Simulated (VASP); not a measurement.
# Zn32HS32 (a cell with a defect) in VASP: notebook, part 2 of 2

VASP 6.6.1.

## (3) Single point, PBEsol

File INCAR:

```
SYSTEM = Zn32HS32
ALGO = Normal
EDIFF = 1E-6
ENCUT = 400
GGA = PS
GGA_COMPAT = .FALSE.
ISIF = 2
ISMEAR = -1
LASPH = .TRUE.
LCHARG = .FALSE.
LREAL = Auto
LUSENCCL = .FALSE.
LWAVE = .FALSE.
NBANDS = 326
NELECT = 578.0
NELM = 120
PREC = Accurate
SIGMA = 0.05
```

File KPOINTS:

```
Automatic mesh
0
Gamma
  2 2 2
  0.5 0.5 0.5
```

File POSCAR:

```
Zn32HS32
1.0
   10.7125360000      0.0000000000      0.0000000000
    0.0000000000     10.7125360000      0.0000000000
    0.0000000000      0.0000000000     10.7125360000
Zn S H
32 32 1
Direct
    0.9992600000      0.9996550000      0.9993240000
    0.9987940000      0.9990830000      0.4985290000
    0.9995320000      0.4974290000      0.9985280000
    0.9952210000      0.4958280000      0.5003860000
    0.4969030000      0.0000760000      0.9986260000
    0.4952060000      0.9952150000      0.5007730000
    0.5182670000      0.5187950000      0.9747960000
    0.4961470000      0.4965050000      0.4931630000
    0.2522760000      0.2526380000      0.0006700000
    0.2476420000      0.2479490000      0.4977040000
    0.2419540000      0.7504240000      0.0002510000
    0.2520310000      0.7506930000      0.5022450000
    0.7498600000      0.2426040000      0.0001010000
    0.7500710000      0.2520180000      0.5018270000
    0.7475750000      0.7480470000      0.9978370000
    0.7497880000      0.7501750000      0.4925300000
    0.2483260000      0.9992140000      0.2489740000
    0.2508210000      0.9950430000      0.7454930000
    0.2510120000      0.4954960000      0.2446660000
    0.2427760000      0.4963630000      0.7461740000
    0.7490760000      0.9994720000      0.2492810000
    0.7483900000      0.9999710000      0.7471110000
    0.7484380000      0.4972280000      0.2498940000
    0.7286880000      0.5146770000      0.7645380000
    0.9988530000      0.2487120000      0.2488800000
    0.9952060000      0.2506460000      0.7456770000
    0.9991920000      0.7494890000      0.2494170000
    0.9994810000      0.7486980000      0.7472100000
    0.4950620000      0.2512640000      0.2447410000
    0.4960710000      0.2433110000      0.7462650000
    0.4968360000      0.7488650000      0.2499580000
    0.5165940000      0.7266220000      0.7670580000
    0.1246920000      0.1250710000      0.1232670000
    0.1231930000      0.1232500000      0.6236270000
    0.1215860000      0.6224870000      0.1253960000
    0.1216720000      0.6234610000      0.6203180000
    0.6221640000      0.1220970000      0.1253890000
    0.6230500000      0.1220730000      0.6203310000
    0.6255440000      0.6259570000      0.1296970000
    0.6233580000      0.6231920000      0.6082470000
    0.3801160000      0.3804380000      0.1166850000
    0.3725090000      0.3728930000      0.6227020000
    0.3716120000      0.8730910000      0.1229410000
    0.3798120000      0.8672830000      0.6298190000
    0.8726800000      0.3720120000      0.1229060000
    0.8675900000      0.3794270000      0.6292150000
    0.8744840000      0.8747480000      0.1245170000
    0.8726590000      0.8730490000      0.6218070000
    0.3735460000      0.1234790000      0.3731440000
    0.3701530000      0.1222020000      0.8732530000
    0.3701410000      0.6234070000      0.3720170000
    0.3569570000      0.6237270000      0.8732110000
    0.8732090000      0.1248140000      0.3746570000
    0.8751340000      0.1220300000      0.8723860000
    0.8751240000      0.6225830000      0.3719080000
    0.8786710000      0.6254410000      0.8752620000
    0.1232630000      0.3738450000      0.3730080000
    0.1217040000      0.3705220000      0.8733090000
    0.1246320000      0.8734850000      0.3747860000
    0.1215440000      0.8755710000      0.8723380000
    0.6230190000      0.3704780000      0.3719430000
    0.6236510000      0.3580330000      0.8728180000
    0.6222030000      0.8754870000      0.3719490000
    0.6253320000      0.8796110000      0.8755990000
    0.6149930000      0.6157010000      0.8654330000
```

Potentials or basis: VASP PAW PBE potentials, release 64 (Zn, S, H).

On the command line:

```sh
cat potpaw_PBE.64/Zn/POTCAR potpaw_PBE.64/S/POTCAR potpaw_PBE.64/H/POTCAR > POTCAR
mpirun -np 1 vasp_std > vasp.out
```

OUTCAR:

```text
SYSTEM = Zn32HS32
   EDIFF = 1E-6
   ENCUT = 400
   GGA = PS
   ISIF = 2
   ISMEAR = -1
   LASPH = .TRUE.
   LREAL = Auto
   NELECT = 578.0
   NELM = 120
   PREC = Accurate

 ion  position               nearest neighbor table
   1  0.999  1.000  0.999-  60 2.31  54 2.31  33 2.32  47 2.32
   2  0.999  0.999  0.499-  34 2.31  59 2.32  53 2.32  48 2.32
   3  1.000  0.497  0.999-  56 2.30  35 2.31  58 2.32  45 2.33
   4  0.995  0.496  0.500-  46 2.31  36 2.31  55 2.32  57 2.33
   5  0.497  0.000  0.999-  64 2.30  37 2.31  50 2.31  43 2.33
   6  0.495  0.995  0.501-  44 2.31  38 2.32  63 2.32  49 2.34
   7  0.518  0.519  0.975-  65 1.88  39 2.32  62 2.33  52 2.33  41 2.59
   8  0.496  0.497  0.493-  40 2.28  51 2.31  61 2.31  42 2.33
   9  0.252  0.253  0.001-  41 2.30  50 2.33  58 2.33  33 2.34
  10  0.248  0.248  0.498-  42 2.32  49 2.32  57 2.32  34 2.32
  11  0.242  0.750  0.000-  52 2.28  35 2.31  60 2.31  43 2.32
  12  0.252  0.751  0.502-  44 2.30  51 2.33  36 2.33  59 2.34
  13  0.750  0.243  0.000-  62 2.28  37 2.31  54 2.31  45 2.32
[... 49 lines left out ...]
  63  0.622  0.875  0.372-  21 2.31  16 2.31  31 2.31   6 2.32
  64  0.625  0.880  0.876-  22 2.30   5 2.30  32 2.32  15 2.33
  65  0.615  0.616  0.865-   7 1.88  32 1.91  24 1.96

  LATTYP: Found a simple cubic cell.
 ALAT       =    10.7125360000
[... 297 lines left out ...]
      3     -10.6654      2.00000
      4     -10.6509      2.00000
      5     -10.4204      2.00000
      6     -10.4179      2.00000
[... 1205 lines left out ...]
    300       6.3356      0.00000
    301       6.3862      0.00000
 [bands above 301 left out]

------------------------ aborting loop because EDIFF is reached ----------------------------------------

  FORCE on cell =-STRESS in cart. coord.  units (eV):
  Direction    XX          YY          ZZ          XY          YZ          ZX
  --------------------------------------------------------------------------------------
  -------------------------------------------------------------------------------------
  Total       10.3864198     10.3568941     10.3598644      1.0347482      1.2099661      1.1026619
  in kB       13.5362876     13.4978077     13.5016788      1.3485541      1.5769100      1.4370639
  external PRESSURE =      13.5119247 kB  Pullay stress =       0.0000000 kB

 VOLUME and BASIS-vectors are now :
 -----------------------------------------------------------------------------
  energy-cutoff  :      400.00
  volume of cell :     1229.35
      direct lattice vectors                 reciprocal lattice vectors
    10.712536000  0.000000000  0.000000000     0.093348578  0.000000000  0.000000000
     0.000000000 10.712536000  0.000000000     0.000000000  0.093348578  0.000000000
     0.000000000  0.000000000 10.712536000     0.000000000  0.000000000  0.093348578

 POSITION                                       TOTAL-FORCE (eV/Angst)
 -----------------------------------------------------------------------------------
     10.70461     10.70884     10.70529        -0.012987     -0.011678     -0.008416
     10.69962     10.70271      5.34051        -0.010618     -0.013527     -0.013870
     10.70752      5.32873     10.69677        -0.014328     -0.012103     -0.008154
     10.66134      5.31158      5.36040        -0.019195     -0.019672     -0.016316
      5.32309      0.00081     10.69782        -0.011156     -0.013071     -0.006964
      5.30491     10.66128      5.36455        -0.016852     -0.016359     -0.018572
[... 57 lines left out ...]
      6.69889      9.42286      9.37989         0.028038      0.013593      0.026206
      6.58813      6.59572      9.27098         0.015007      0.012366      0.008879
 -----------------------------------------------------------------------------------
    total drift:                                0.007140      0.010865      0.001736

  FREE ENERGIE OF THE ION-ELECTRON SYSTEM (eV)
  ---------------------------------------------------
  free  energy   TOTEN  =      -240.7601252826 eV

  energy  without entropy=     -240.7601252823  energy(sigma->0) =     -240.76012528
```

It took 5.2 min on 1 × NVIDIA H100 80GB with 1 thread of AMD EPYC 7R13 (Zen 3), shared host; peak memory 1.9 GiB.

Results:

* Free energy: -240.7601 eV
* Largest force: 0.043 eV/Å

Forces on the atoms (eV/Å):
```
Zn  -0.013 -0.012 -0.008
Zn  -0.011 -0.014 -0.014
Zn  -0.014 -0.012 -0.008
Zn  -0.019 -0.020 -0.016
Zn  -0.011 -0.013 -0.007
Zn  -0.017 -0.016 -0.019
Zn  -0.018 -0.016 -0.019
Zn  -0.019 -0.018 -0.020
Zn  -0.011 -0.008 -0.009
Zn  -0.013 -0.014 -0.013
Zn  -0.012 -0.009 -0.008
Zn  -0.009 -0.009 -0.009
Zn  -0.008 -0.015 -0.006
Zn  -0.006 -0.010 -0.009
Zn   0.002  0.000  0.002
Zn  -0.008 -0.009 -0.011
Zn  -0.017 -0.013 -0.012
Zn  -0.020 -0.016 -0.019
Zn  -0.018 -0.018 -0.017
Zn  -0.020 -0.015 -0.017
Zn  -0.010 -0.016 -0.012
Zn  -0.009 -0.012 -0.014
Zn  -0.011 -0.011 -0.014
Zn  -0.011 -0.021 -0.019
Zn  -0.015 -0.017 -0.011
Zn  -0.019 -0.018 -0.019
Zn  -0.013 -0.011 -0.013
Zn  -0.013 -0.010 -0.015
Zn  -0.020 -0.016 -0.018
Zn  -0.016 -0.022 -0.019
Zn  -0.013 -0.015 -0.015
Zn  -0.021 -0.014 -0.013
S    0.014  0.010  0.017
S    0.016  0.016  0.024
S    0.012  0.006  0.017
S    0.017  0.014  0.015
S    0.004  0.014  0.013
S    0.010  0.018  0.014
S    0.026  0.027  0.017
S   -0.014 -0.016  0.022
S    0.016  0.011 -0.005
S    0.016  0.017  0.017
S    0.023  0.020  0.016
S    0.011 -0.005  0.012
S    0.020  0.024  0.017
S    0.001  0.011  0.008
S    0.015  0.015  0.014
S    0.019  0.018  0.027
S    0.025  0.014  0.014
S    0.014  0.016  0.013
S    0.014  0.012  0.016
S    0.016 -0.016 -0.017
S    0.020  0.016  0.011
S    0.015  0.012  0.004
S    0.014  0.004  0.013
S    0.011  0.030  0.029
S    0.013  0.024  0.016
S    0.019  0.013  0.013
S    0.013  0.019  0.012
S    0.014  0.014  0.002
S    0.011  0.017  0.016
S   -0.021  0.023 -0.014
S    0.004  0.018  0.014
S    0.028  0.014  0.026
H    0.015  0.012  0.009
```

Caveat: the cell carries a net charge on a neutralising background, which shifts energy and pressure; the cell is charged against a uniform background, so pressure and absolute levels hang on convention; the PAW data sets were made with another functional, which shifts forces and pressure a little.
